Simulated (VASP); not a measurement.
# TaIn2 (P6/mmm) in VASP: notebook

Runs on TaIn2. Level: PBE. Tasks: single point.

Program: VASP 6.6.1. These are calculated values, not measurements. Logs are shortened: lines on timing, memory, paths and dates and some standing lists are left out, and cuts for length are marked.

### 1 The cell of the first run

Symmetry: P6/mmm, No. 191, hexagonal system. Conventional cell: a = 4.625 Å, b = 4.625 Å, c = 3.253 Å, α = 90.00°, β = 90.00°, γ = 120.00°. Ta (site symmetry 6/mmm) has 12 In at 3.13 Å and 2 Ta at 3.25 Å within 4.1 Å. In (site symmetry -6m2) has 5 In at 2.67 to 3.25 Å and 6 Ta at 3.13 Å within 3.5 Å.

### 2 Single point, PBE

The input, INCAR:

```
SYSTEM = TaIn2
PREC = Accurate
ENCUT = 500
EDIFF = 1E-6
ISMEAR = 0
SIGMA = 0.1
LREAL = .FALSE.
LASPH = .TRUE.
NELM = 120
ALGO = Normal
ISIF = 2
LWAVE = .FALSE.
LCHARG = .TRUE.
GGA = PE
LELF = .TRUE.
LVHAR = .TRUE.
NBANDS = 26
GGA_COMPAT = .FALSE.
```

The input, KPOINTS:

```
regular mesh
0
G
  6 6 6
  0 0 0
```

The input, POSCAR:

```
TaIn2
1.0
    4.6253980474      0.0000000000      0.0000000000
   -2.3126990237      4.0057122117      0.0000000000
    0.0000000000      0.0000000000      3.2533393989
Ta In
1 2
Direct
    0.0000000000      0.0000000000      0.0000000000
    0.3333333333      0.6666666667      0.5000000000
    0.6666666667      0.3333333333      0.5000000000
```

Potentials or basis: VASP PAW PBE potentials, release 64 (Ta_pv, In_d).

Run with:

```
> cat potpaw_PBE.64/Ta_pv/POTCAR potpaw_PBE.64/In_d/POTCAR > POTCAR
> mpirun -np 1 vasp_std > vasp.out
```

OUTCAR:

```text
SYSTEM = TaIn2
   PREC = Accurate
   ENCUT = 500
   EDIFF = 1E-6
   ISMEAR = 0
   LREAL = .FALSE.
   LASPH = .TRUE.
   NELM = 120
   ISIF = 2
   GGA = PE

 ion  position               nearest neighbor table
   1  0.000  0.000  0.000-   2 3.13   3 3.13   2 3.13   3 3.13   3 3.13   3 3.13   2 3.13   2 3.13
                             3 3.13   3 3.13   2 3.13   2 3.13
   2  0.333  0.667  0.500-   3 2.67   3 2.67   3 2.67   1 3.13   1 3.13   1 3.13   1 3.13   1 3.13
                             1 3.13
   3  0.667  0.333  0.500-   2 2.67   2 2.67   2 2.67   1 3.13   1 3.13   1 3.13   1 3.13   1 3.13
                             1 3.13

  LATTYP: Found a hexagonal cell.
 ALAT       =     4.6253980474
 C/A-ratio  =     0.7033642003

  Lattice vectors:

 A1 = (   4.6253980474,   0.0000000000,   0.0000000000)
 A2 = (  -2.3126990237,   4.0057122117,   0.0000000000)
 A3 = (   0.0000000000,   0.0000000000,   3.2533393989)

Analysis of symmetry for initial positions (statically):
=====================================================================
 Subroutine PRICEL returns:
 Original cell was already a primitive cell.

 Routine SETGRP: Setting up the symmetry group for a
 hexagonal supercell.

 Subroutine GETGRP returns: Found 24 space group operations
 (whereof 24 operations were pure point group operations)
 out of a pool of 24 trial point group operations.

The static configuration has the point symmetry D_6h.

Analysis of symmetry for dynamics (positions and initial velocities):
=====================================================================
 Subroutine PRICEL returns:
 Original cell was already a primitive cell.

 Routine SETGRP: Setting up the symmetry group for a
 hexagonal supercell.

 Subroutine GETGRP returns: Found 24 space group operations
 (whereof 24 operations were pure point group operations)
 out of a pool of 24 trial point group operations.

The dynamic configuration has the point symmetry D_6h.

 Subroutine INISYM returns: Found 24 space group operations
 (whereof 24 operations are pure point group operations),
 and found     1 'primitive' translations

----------------------------------------------------------------------------------------

                                     Primitive cell

  volume of cell :      60.2779

  direct lattice vectors                    reciprocal lattice vectors
     4.625398047  0.000000000  0.000000000     0.216197609  0.124821748  0.000000000
    -2.312699024  4.005712212  0.000000000     0.000000000  0.249643496  0.000000000
     0.000000000  0.000000000  3.253339399     0.000000000  0.000000000  0.307376476

  length of vectors
     4.625398047  4.625398047  3.253339399     0.249643496  0.249643496  0.307376476

  position of ions in fractional coordinates (direct lattice)
     0.000000000  0.000000000  0.000000000
     0.333333333  0.666666667  0.500000000
     0.666666667  0.333333333  0.500000000

  ion indices of the primitive-cell ions
   primitive index   ion index
                 1           1
                 2           2
                 3           3

----------------------------------------------------------------------------------------

 KPOINTS: regular mesh

Automatic generation of k-mesh.
 Grid dimensions read from file:
 generate k-points for:    6    6    6

 Generating k-lattice:

  Cartesian coordinates                     Fractional coordinates (reciprocal lattice)
     0.036032935  0.020803625  0.000000000     0.166666667  0.000000000  0.000000000
     0.000000000  0.041607249  0.000000000     0.000000000  0.166666667  0.000000000
     0.000000000  0.000000000  0.051229413     0.000000000  0.000000000  0.166666667

  Length of vectors
     0.041607249  0.041607249  0.051229413

  Shift w.r.t. Gamma in fractional coordinates (k-lattice)
     0.000000000  0.000000000  0.000000000

 Subroutine IBZKPT returns following result:
 ===========================================

 Found     28 irreducible k-points:

 Following reciprocal coordinates:
            Coordinates               Weight
  0.000000  0.000000  0.000000      1.000000
  0.166667 -0.000000  0.000000      6.000000
  0.333333  0.000000  0.000000      6.000000
  0.500000  0.000000  0.000000      3.000000
  0.166667  0.166667  0.000000      6.000000
  0.333333  0.166667  0.000000     12.000000
[... 16 lines left out ...]
  0.166667 -0.000000  0.500000      6.000000
  0.333333  0.000000  0.500000      6.000000
 [... further k-points ...]
   k-points           NKPTS =     28   k-points in BZ     NKDIM =     28   number of bands    NBANDS=     26
   number of dos      NEDOS =    301   number of ions     NIONS =      3
   total plane-waves  NPLWV =  31104
   dimension x,y,z NGX =    36 NGY =   36 NGZ =   24
   dimension x,y,z NGXF=    72 NGYF=   72 NGZF=   48
   ions per type =               1   2
   NGX,Y,Z   is equivalent  to a cutoff of  12.94, 12.94, 12.26 a.u.
   NGXF,Y,Z  is equivalent  to a cutoff of  25.88, 25.88, 24.53 a.u.
 SYSTEM =  TaIn2
   PREC   = accura    normal or accurate (medium, high low for compatibility)
   ISTART =      0    job   : 0-new  1-cont  2-samecut
   ICHARG =      2    charge: 1-file 2-atom 10-const
   ISPIN  =      1    spin polarized calculation?
   LNONCOLLINEAR =      F non collinear calculations
   LSORBIT =      F    spin-orbit coupling
   LASPH  =      T    aspherical Exc in radial PAW
   ENCUT  =  500.0 eV  36.75 Ry    6.06 a.u.   8.43  8.43  5.93*2*pi/ulx,y,z
   NELM   =    120;   NELMIN=  2; NELMDL= -5     # of ELM steps
   EDIFF  = 0.1E-05   stopping-criterion for ELM
   LREAL  =      F    real-space projection
   EDIFFG = 0.1E-04   stopping-criterion for IOM
   NSW    =      0    number of steps for IOM
   IBRION =     -1    ionic relax: 0-MD 1-quasi-New 2-CG
   NFREE  =      0    steps in history (QN), initial steepest desc. (CG)
   ISIF   =      2    stress and relaxation
   ISYM   =      2    0-nonsym 1-usesym 2-fastsym
   POTIM  = 0.5000    time-step for ionic-motion
   TEBEG  =    0.0;   TEEND  =   0.0 temperature during run
   PSTRESS=    0.0 pullay stress
   NELECT =      37.0000    total number of electrons
   NUPDOWN=      -1.0000    fix difference up-down
   EMIN   =  10.00;   EMAX   =-10.00  energy-range for DOS
   EFERMI =   0.00;   METHOD = LEGACY
   ISMEAR =     0;   SIGMA  =   0.10  broadening in eV -4-tet -1-fermi 0-gaus
   EFERMI_NEDOS =   21; number of points for ismear=-14 and -15
   IALGO  =     38    algorithm
   IMIX   =      4    mixing-type and parameters
     AMIX     =   0.40;   BMIX     =  1.00
     AMIX_MAG =   1.60;   BMIX_MAG =  1.00
  volume/ion in A,a.u.               =      20.09       135.59
  Fermi-wavevector in a.u.,A,eV,Ry     =   1.391306  2.629187 26.337239  1.935732
  Thomas-Fermi vector in A             =   2.515158
   LORBIT       =      0    0 simple, 1 ext, 2 COOP (PROOUT), +10 PAW based schemes
   GGA     = PE    functional components
   LHFCALC =     F    Hartree Fock is set to
   AEXX    =    0.0000 exact exchange contribution
   IVDW    =     0    specifies the selected vdW correction
   LEPSILON=     F    determine dielectric tensor
   LRPA    =     F    only Hartree local field effects (RPA)
 non-spin polarized calculation
 Gauss-broadening in eV      SIGMA  =   0.10
  energy-cutoff  :      500.00
  volume of cell :       60.28
 maximum number of plane-waves:      1572
 NGX is ok and might be reduce to    36

 number of electron      37.0000010 magnetization

 Free energy of the ion-electron system (eV)
  ---------------------------------------------------
  ext. energy  EPLUGINS =         0.00000000
  ---------------------------------------------------
  free energy    TOTEN  =       -14.93360650 eV

  energy without entropy =      -14.91636751  energy(sigma->0) =      -14.92498700

 E-fermi :   9.2232     XC(G=0): -11.7423

 val. band max:        9.1961237295   @ k =   0.3333   0.0000   0.1667
 cond. band min:       9.2763115536   @ k =   0.1667  -0.0000   0.5000
 fundamental gap:      0.0801878241
 Fermi energy:         9.2232217961

 k-point     1 :       0.0000    0.0000    0.0000
  band No.  band energies     occupation
      1     -25.7078      2.00000
      2     -25.7078      2.00000
      3     -25.4987      2.00000
      4      -6.3737      2.00000
      5      -6.1195      2.00000
      6      -6.1195      2.00000
[... 18 lines left out ...]
     25      14.0742      0.00000
     26      14.0742      0.00000

 k-point     2 :       0.1667   -0.0000    0.0000
  band No.  band energies     occupation
      1     -25.7095      2.00000
      2     -25.7081      2.00000
      3     -25.4987      2.00000
      4      -6.3683      2.00000
      5      -6.2373      2.00000
      6      -6.2219      2.00000
[... 18 lines left out ...]
     25      14.9729      0.00000
     26      15.8182      0.00000

 k-point     3 :       0.3333    0.0000    0.0000
  band No.  band energies     occupation
      1     -25.7129      2.00000
      2     -25.7087      2.00000
      3     -25.4987      2.00000
      4      -6.4408      2.00000
      5      -6.3744      2.00000
      6      -6.2649      2.00000
[... 18 lines left out ...]
     25      16.7070      0.00000
     26      17.9540      0.00000

 k-point     4 :       0.5000    0.0000    0.0000
  band No.  band energies     occupation
      1     -25.7145      2.00000
      2     -25.7090      2.00000
      3     -25.4987      2.00000
      4      -6.4988      2.00000
      5      -6.4253      2.00000
      6      -6.2487      2.00000
[... 18 lines left out ...]
     25      17.6533      0.00000
     26      17.7523      0.00000
[... 496 lines left out ...]
      1     -25.7278      2.00000
      2     -25.6839      2.00000
      3     -25.6839      2.00000
      4      -6.1654      2.00000
      5      -6.1654      2.00000
      6      -6.1039      2.00000
[... 18 lines left out ...]
     25      14.7948      0.00000
     26      15.7660      0.00000

 k-point    23 :       0.1667   -0.0000    0.5000
  band No.  band energies     occupation
      1     -25.7274      2.00000
      2     -25.6851      2.00000
      3     -25.6843      2.00000
      4      -6.2402      2.00000
      5      -6.2206      2.00000
      6      -6.1723      2.00000
[... 18 lines left out ...]
     25      14.2922      0.00000
     26      14.4772      0.00000

 k-point    24 :       0.3333    0.0000    0.5000
  band No.  band energies     occupation
      1     -25.7266      2.00000
      2     -25.6876      2.00000
      3     -25.6852      2.00000
      4      -6.3857      2.00000
      5      -6.3587      2.00000
      6      -6.1852      2.00000
[... 18 lines left out ...]
     25      14.0194      0.00000
     26      14.4693      0.00000

 [... further k-points ...]

------------------------ aborting loop because EDIFF is reached ----------------------------------------

  FORCE on cell =-STRESS in cart. coord.  units (eV):
  Direction    XX          YY          ZZ          XY          YZ          ZX
  --------------------------------------------------------------------------------------
  -------------------------------------------------------------------------------------
  Total        5.2184637      5.2184637     -3.8024569      0.0000000     -0.0000000      0.0000000
  in kB      138.7059273    138.7059273   -101.0686942      0.0000000     -0.0000000      0.0000000
  external PRESSURE =      58.7810535 kB  Pullay stress =       0.0000000 kB

 VOLUME and BASIS-vectors are now :
 -----------------------------------------------------------------------------
  energy-cutoff  :      500.00
  volume of cell :       60.28
      direct lattice vectors                 reciprocal lattice vectors
     4.625398047  0.000000000  0.000000000     0.216197609  0.124821748  0.000000000
    -2.312699024  4.005712212  0.000000000     0.000000000  0.249643496  0.000000000
     0.000000000  0.000000000  3.253339399     0.000000000  0.000000000  0.307376476

 POSITION                                       TOTAL-FORCE (eV/Angst)
 -----------------------------------------------------------------------------------
      0.00000      0.00000      0.00000         0.000000      0.000000     -0.000000
     -0.00000      2.67047      1.62667         0.000000     -0.000000      0.000000
      2.31270      1.33524      1.62667        -0.000000      0.000000     -0.000000
 -----------------------------------------------------------------------------------
    total drift:                                0.000000      0.000000     -0.000000

  FREE ENERGIE OF THE ION-ELECTRON SYSTEM (eV)
  ---------------------------------------------------
  free  energy   TOTEN  =       -14.9336064958 eV

  energy  without entropy=      -14.9163675056  energy(sigma->0) =      -14.92498700
```

Run time: 52 s. Hardware: 1 thread of Intel Xeon 8481C, shared host; peak memory 0.2 GiB.

What came out:

```
Free energy            : -14.9336 eV
Pressure               : 5.9 GPa
Band gap on the k mesh : zero (an odd number of electrons rules out a gap without spin polarisation)
```

Stress tensor (GPa, compression positive):
```
 13.87   0.00   0.00
  0.00  13.87   0.00
  0.00   0.00 -10.11
```

Caveat: the stress differs along the axes, from -10 to 14 GPa; spin-orbit coupling is left out, which moves the levels of the heavy elements.

### 3 Single point, PBE

This run uses another cell than the first one, of 20.97 Å³/atom.

The input, INCAR:

```
SYSTEM = TaIn2
PREC     = Accurate       ! precision mode
ENCUT    = 500            ! plane-wave cutoff, eV
EDIFF    = 1E-6           ! SCF threshold, eV
ISMEAR   = 0              ! smearing method
SIGMA    = 0.1            ! smearing width, eV
LREAL    = .False.        ! projectors in reciprocal space
LASPH    = .True.         ! aspherical terms in the spheres
NELM     = 120            ! most SCF steps
ALGO     = Normal         ! electronic algorithm
ISIF     = 2              ! what is computed and relaxed
LWAVE    = .False.        ! write WAVECAR
LCHARG   = .False.        ! write CHGCAR
GGA      = PE             ! functional
NBANDS   = 26             ! bands
GGA_COMPAT= .False.
```

The input, KPOINTS:

```
regular mesh
0
Gamma
  6 6 6
  0 0 0
```

The input, POSCAR:

```
TaIn2
1.0
    5.0168941691      0.0000000000      0.0000000000
   -2.5084470845      4.3447577985      0.0000000000
    0.0000000000      0.0000000000      2.8856963981
Ta In
1 2
Direct
    0.0000000000      0.0000000000      0.0000000000
    0.3333333333      0.6666666667      0.5000000000
    0.6666666667      0.3333333333      0.5000000000
```

Potentials or basis: VASP PAW PBE potentials, release 64 (Ta_pv, In_d).

Run with:

```
> cat potpaw_PBE.64/Ta_pv/POTCAR potpaw_PBE.64/In_d/POTCAR > POTCAR
> mpirun -np 1 vasp_std > vasp.out
```

It took 43 s on 1 thread of Intel Xeon (Emerald Rapids), shared host; peak memory 0.21 GiB.

Results (log left out):

```yaml
Free_energy: -15.7221 eV
Pressure: -0.2 GPa
Band_gap_on_the_k_mesh: zero (an odd number of electrons rules out a gap without spin polarisation)
```

Stress tensor (GPa, compression positive):
```
-0.18  0.00  0.00
 0.00 -0.18  0.00
 0.00  0.00 -0.32
```

Levels at points of the mesh, in eV from the Fermi level:
```csv
k point,band 15,band 16,band 17,band 18,band 19,band 20,band 21,band 22
"(0.00, 0.00, 0.00)",-3.21,-3.21,-2.37,-2.37,0.77,0.77,3.17,3.17
"(0.50, 0.00, 0.00)",-7.64,-3.45,-2.99,-0.98,-0.39,2.87,2.90,3.18
"(0.00, 0.00, 0.50)",-4.90,-1.60,-1.60,0.56,0.56,1.38,1.85,1.85
"(0.50, 0.00, 0.50)",-2.76,-2.66,-2.63,-2.51,0.47,1.10,2.00,2.76
```

Caveat: the k points lie up to 0.36 Å⁻¹ apart, too coarse for converged energies and pressures of a metal; spin-orbit coupling is left out, which moves the levels of the heavy elements.

The gap in the log of VASP goes by the Fermi energy; the results here count the filled bands.